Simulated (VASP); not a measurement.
# WS2 in VASP: single point with LDA

Aim: the single point of WS2 with LDA.

Everything below comes from runs of VASP 6.6.1. Logs are shortened: lines on timing, memory, paths and dates and some standing lists are left out, and cuts for length are marked.

## 1. The cell of the first run

The typed cell holds 6 atoms: a = 3.127 Å, b = 3.127 Å, c = 12.160 Å, α = 90.00°, β = 90.01°, γ = 120.00°.

## 2. Single point, LDA

INCAR reads:

```
SYSTEM = WS2
ALGO = Normal
EDIFF = 1E-6
ENCUT = 520
ISIF = 2
ISMEAR = 0
LASPH = .True.
LCHARG = .True.
LELF = .True.
LREAL = .False.
LVHAR = .True.
LWAVE = .False.
NBANDS = 35
NELM = 100
PREC = Accurate
SIGMA = 0.05
```

KPOINTS reads:

```
k-points
0
Gamma
  12 12 2
  0 0 0
```

POSCAR reads:

```
WS2
1.0
    3.1268076689     -0.0000012666     -0.0001404140
   -1.5634049313      2.7078952152     -0.0001023751
   -0.0005458681     -0.0007747156     12.1598746746
W S
2 4
Direct
    0.3333337086      0.6666671940      0.2499947442
    0.6666651529      0.3333317798      0.7500064267
    0.3332447068      0.6665864823      0.6215483549
    0.6665795846      0.3332552514      0.1215366996
    0.3334208176      0.6667453343      0.8784627266
    0.6667560294      0.3334139582      0.3784510479
```

Potentials or basis: VASP PAW LDA potentials, release 64 (W_sv, S).

Command:

```
cat potpaw_LDA.64/W_sv/POTCAR potpaw_LDA.64/S/POTCAR > POTCAR
mpirun -np 1 vasp_std > vasp.out
```

OUTCAR:

```text
SYSTEM = WS2
   EDIFF = 1E-6
   ENCUT = 520
   ISIF = 2
   ISMEAR = 0
   LASPH = .True.
   LREAL = .False.
   NELM = 100
   PREC = Accurate

 ion  position               nearest neighbor table
   1  0.333  0.667  0.250-   6 2.39   6 2.39   4 2.39   4 2.39   6 2.39   4 2.39
   2  0.667  0.333  0.750-   5 2.39   5 2.39   3 2.39   5 2.39   3 2.39   3 2.39
   3  0.333  0.667  0.622-   2 2.39   2 2.39   2 2.39
   4  0.667  0.333  0.122-   1 2.39   1 2.39   1 2.39
   5  0.333  0.667  0.878-   2 2.39   2 2.39   2 2.39
   6  0.667  0.333  0.378-   1 2.39   1 2.39   1 2.39

  LATTYP: Found a triclinic cell.
 ALAT       =     3.1268063285
 B/A-ratio  =     1.0000004297
 C/A-ratio  =     3.8889120189
 COS(alpha) =     0.0000897974
 COS(beta)  =     0.0001552683
 COS(gamma) =     0.4999995157

  Lattice vectors:

 A1 = (   1.5634027376,   2.7078939486,  -0.0002427891)
 A2 = (   3.1268076689,  -0.0000012666,  -0.0001404140)
 A3 = (   0.0005458681,   0.0007747156, -12.1598746746)

Analysis of symmetry for initial positions (statically):
=====================================================================
 Subroutine PRICEL returns:
 Original cell was already a primitive cell.

 Routine SETGRP: Setting up the symmetry group for a
 triclinic supercell.

 Subroutine GETGRP returns: Found  2 space group operations
 (whereof  2 operations were pure point group operations)
 out of a pool of  2 trial point group operations.

The static configuration has the point symmetry S_2 .

Analysis of symmetry for dynamics (positions and initial velocities):
=====================================================================
 Subroutine PRICEL returns:
 Original cell was already a primitive cell.

 Routine SETGRP: Setting up the symmetry group for a
 triclinic supercell.

 Subroutine GETGRP returns: Found  2 space group operations
 (whereof  2 operations were pure point group operations)
 out of a pool of  2 trial point group operations.

The dynamic configuration has the point symmetry S_2 .

 Subroutine INISYM returns: Found  2 space group operations
 (whereof  2 operations are pure point group operations),
 and found     1 'primitive' translations

----------------------------------------------------------------------------------------

                                     Primitive cell

  volume of cell :     102.9585

  direct lattice vectors                    reciprocal lattice vectors
     3.126807669 -0.000001267 -0.000140414     0.319815078  0.184645428  0.000026121
    -1.563404931  2.707895215 -0.000102375     0.000000151  0.369290596  0.000023528
    -0.000545868 -0.000774716 12.159874675     0.000003693  0.000005241  0.082237690

  length of vectors
     3.126807672  3.126808514 12.159874712     0.369290697  0.369290597  0.082237690

  position of ions in fractional coordinates (direct lattice)
     0.333333709  0.666667194  0.249994744
     0.666665153  0.333331780  0.750006427
     0.333244707  0.666586482  0.621548355
     0.666579585  0.333255251  0.121536700
     0.333420818  0.666745334  0.878462727
     0.666756029  0.333413958  0.378451048

  ion indices of the primitive-cell ions
   primitive index   ion index
                 1           1
                 2           2
                 3           3
                 4           4
                 5           5
                 6           6

----------------------------------------------------------------------------------------

 KPOINTS: k-points

Automatic generation of k-mesh.
 Grid dimensions read from file:
 generate k-points for:   12   12    2

 Generating k-lattice:

  Cartesian coordinates                     Fractional coordinates (reciprocal lattice)
     0.026651256  0.015387119  0.000002177     0.083333333  0.000000000  0.000000000
     0.000000013  0.030774216  0.000001961    -0.000000000  0.083333333  0.000000000
     0.000001847  0.000002621  0.041118845     0.000000000  0.000000000  0.500000000

  Length of vectors
     0.030774225  0.030774216  0.041118845

  Shift w.r.t. Gamma in fractional coordinates (k-lattice)
     0.000000000  0.000000000  0.000000000

 Subroutine IBZKPT returns following result:
 ===========================================

 Found    148 irreducible k-points:

 Following reciprocal coordinates:
            Coordinates               Weight
  0.000000  0.000000  0.000000      1.000000
  0.083333  0.000000  0.000000      2.000000
  0.000000 -0.083333  0.000000      2.000000
  0.166667  0.000000 -0.000000      2.000000
 -0.000000 -0.166667  0.000000      2.000000
  0.250000  0.000000  0.000000      2.000000
[... 16 lines left out ...]
  0.500000  0.083333  0.000000      2.000000
 -0.083333  0.500000 -0.000000      2.000000
 [... further k-points ...]
   k-points           NKPTS =    148   k-points in BZ     NKDIM =    148   number of bands    NBANDS=     35
   number of dos      NEDOS =    301   number of ions     NIONS =      6
   total plane-waves  NPLWV =  51840
   dimension x,y,z NGX =    24 NGY =   24 NGZ =   90
   dimension x,y,z NGXF=    48 NGYF=   48 NGZF=  180
   ions per type =               2   4
   NGX,Y,Z   is equivalent  to a cutoff of  12.76, 12.76, 12.30 a.u.
   NGXF,Y,Z  is equivalent  to a cutoff of  25.52, 25.52, 24.61 a.u.
 SYSTEM =  WS2
   PREC   = accura    normal or accurate (medium, high low for compatibility)
   ISTART =      0    job   : 0-new  1-cont  2-samecut
   ICHARG =      2    charge: 1-file 2-atom 10-const
   ISPIN  =      1    spin polarized calculation?
   LNONCOLLINEAR =      F non collinear calculations
   LSORBIT =      F    spin-orbit coupling
   LASPH  =      T    aspherical Exc in radial PAW
   ENCUT  =  520.0 eV  38.22 Ry    6.18 a.u.   5.81  5.81 22.61*2*pi/ulx,y,z
   NELM   =    100;   NELMIN=  2; NELMDL= -5     # of ELM steps
   EDIFF  = 0.1E-05   stopping-criterion for ELM
   LREAL  =      F    real-space projection
   EDIFFG = 0.1E-04   stopping-criterion for IOM
   NSW    =      0    number of steps for IOM
   IBRION =     -1    ionic relax: 0-MD 1-quasi-New 2-CG
   NFREE  =      0    steps in history (QN), initial steepest desc. (CG)
   ISIF   =      2    stress and relaxation
   ISYM   =      2    0-nonsym 1-usesym 2-fastsym
   POTIM  = 0.5000    time-step for ionic-motion
   TEBEG  =    0.0;   TEEND  =   0.0 temperature during run
   PSTRESS=    0.0 pullay stress
   NELECT =      52.0000    total number of electrons
   NUPDOWN=      -1.0000    fix difference up-down
   EMIN   =  10.00;   EMAX   =-10.00  energy-range for DOS
   EFERMI =   0.00;   METHOD = LEGACY
   ISMEAR =     0;   SIGMA  =   0.05  broadening in eV -4-tet -1-fermi 0-gaus
   EFERMI_NEDOS =   21; number of points for ismear=-14 and -15
   IALGO  =     38    algorithm
   IMIX   =      4    mixing-type and parameters
     AMIX     =   0.40;   BMIX     =  1.00
     AMIX_MAG =   1.60;   BMIX_MAG =  1.00
  volume/ion in A,a.u.               =      17.16       115.80
  Fermi-wavevector in a.u.,A,eV,Ry     =   1.303733  2.463698 23.126085  1.699719
  Thomas-Fermi vector in A             =   2.434715
   LORBIT       =      0    0 simple, 1 ext, 2 COOP (PROOUT), +10 PAW based schemes
   GGA     = CA    functional components
   LHFCALC =     F    Hartree Fock is set to
   AEXX    =    0.0000 exact exchange contribution
   IVDW    =     0    specifies the selected vdW correction
   LEPSILON=     F    determine dielectric tensor
   LRPA    =     F    only Hartree local field effects (RPA)
 non-spin polarized calculation
 Gauss-broadening in eV      SIGMA  =   0.05
  energy-cutoff  :      520.00
  volume of cell :      102.96
 maximum number of plane-waves:      2794
   NGX = 11   NGY = 11   NGZ = 45

 number of electron      51.9999994 magnetization

 Free energy of the ion-electron system (eV)
  ---------------------------------------------------
  ext. energy  EPLUGINS =         0.00000000
  ---------------------------------------------------
  free energy    TOTEN  =       -52.52574682 eV

  energy without entropy =      -52.52574682  energy(sigma->0) =      -52.52574682

 E-fermi :   8.1026     XC(G=0): -11.4194

 val. band max:        7.7750429364   @ k =   0.0000   0.0000   0.0000
 cond. band min:       8.6279696123   @ k =   0.1667   0.1667  -0.0000
 fundamental gap:      0.8529266759
 Fermi energy:         8.1025548158

 k-point     1 :       0.0000    0.0000    0.0000
  band No.  band energies     occupation
      1     -66.3755      2.00000
      2     -66.3755      2.00000
      3     -30.9379      2.00000
      4     -30.9378      2.00000
      5     -30.7174      2.00000
      6     -30.7174      2.00000
[... 27 lines left out ...]
     34      10.3923      0.00000
     35      12.6142      0.00000

 k-point     2 :       0.0833    0.0000    0.0000
  band No.  band energies     occupation
      1     -66.3740      2.00000
      2     -66.3740      2.00000
      3     -30.9327      2.00000
      4     -30.9326      2.00000
      5     -30.7459      2.00000
      6     -30.7459      2.00000
[... 27 lines left out ...]
     34      10.3561      0.00000
     35      13.1770      0.00000

 k-point     3 :       0.0000   -0.0833    0.0000
  band No.  band energies     occupation
      1     -66.3740      2.00000
      2     -66.3740      2.00000
      3     -30.9327      2.00000
      4     -30.9326      2.00000
      5     -30.7459      2.00000
      6     -30.7459      2.00000
[... 27 lines left out ...]
     34      10.3561      0.00000
     35      13.1765      0.00000
[... 723 lines left out ...]
 k-point    23 :       0.5000    0.0833    0.0000
  band No.  band energies     occupation
      1     -66.3530      2.00000
      2     -66.3529      2.00000
      3     -31.1142      2.00000
      4     -31.1142      2.00000
      5     -30.8600      2.00000
      6     -30.8600      2.00000
[... 27 lines left out ...]
     34      12.1390      0.00000
     35      12.3360      0.00000

 k-point    24 :      -0.0833    0.5000   -0.0000
  band No.  band energies     occupation
      1     -66.3530      2.00000
      2     -66.3529      2.00000
      3     -31.1142      2.00000
      4     -31.1142      2.00000
      5     -30.8600      2.00000
      6     -30.8600      2.00000
[... 27 lines left out ...]
     34      12.1390      0.00000
     35      12.3360      0.00000

 [... further k-points ...]

------------------------ aborting loop because EDIFF is reached ----------------------------------------

  FORCE on cell =-STRESS in cart. coord.  units (eV):
  Direction    XX          YY          ZZ          XY          YZ          ZX
  --------------------------------------------------------------------------------------
  -------------------------------------------------------------------------------------
  Total        0.2646288      0.2646470      0.2705699      0.0000668      0.0000524      0.0000612
  in kB        4.1179940      4.1182771      4.2104452      0.0010400      0.0008147      0.0009521
  external PRESSURE =       4.1489054 kB  Pullay stress =       0.0000000 kB

 VOLUME and BASIS-vectors are now :
 -----------------------------------------------------------------------------
  energy-cutoff  :      520.00
  volume of cell :      102.96
      direct lattice vectors                 reciprocal lattice vectors
     3.126807669 -0.000001267 -0.000140414     0.319815078  0.184645428  0.000026121
    -1.563404931  2.707895215 -0.000102375     0.000000151  0.369290596  0.000023528
    -0.000545868 -0.000774716 12.159874675     0.000003693  0.000005241  0.082237690

 POSITION                                       TOTAL-FORCE (eV/Angst)
 -----------------------------------------------------------------------------------
     -0.00014      1.80507      3.03979        -0.000000     -0.000003      0.000046
      1.56299      0.90205      9.11986         0.000000      0.000003     -0.000046
     -0.00049      1.80456      7.55784         0.000184      0.000262     -0.047980
      1.56319      0.90233      1.47774         0.000184      0.000263     -0.047903
     -0.00033      1.80480     10.68188        -0.000184     -0.000263      0.047903
      1.56335      0.90256      4.60179        -0.000184     -0.000262      0.047980
 -----------------------------------------------------------------------------------
    total drift:                                0.001152      0.001637     -0.015679

  FREE ENERGIE OF THE ION-ELECTRON SYSTEM (eV)
  ---------------------------------------------------
  free  energy   TOTEN  =       -52.5257468196 eV

  energy  without entropy=      -52.5257468196  energy(sigma->0) =      -52.52574682
```

It took 9.6 min on 1 thread of Intel Xeon 8481C, shared host; peak memory 0.48 GiB.

What came out:

| Item | Value |
| --- | --- |
| Free energy | -52.5257 eV |
| Pressure | 0.4 GPa |
| Largest force | 0.048 eV/Å |
| Band gap on the k mesh | 0.85 eV (least direct gap 1.89 eV) |

Forces in eV/Å, atoms in the order of the input:
```
W    0.000  0.000  0.000
W    0.000  0.000  0.000
S    0.000  0.000 -0.048
S    0.000  0.000 -0.048
S    0.000  0.000  0.048
S    0.000  0.000  0.048
```

Caveat: spin-orbit coupling is left out, which moves the levels of the heavy elements.
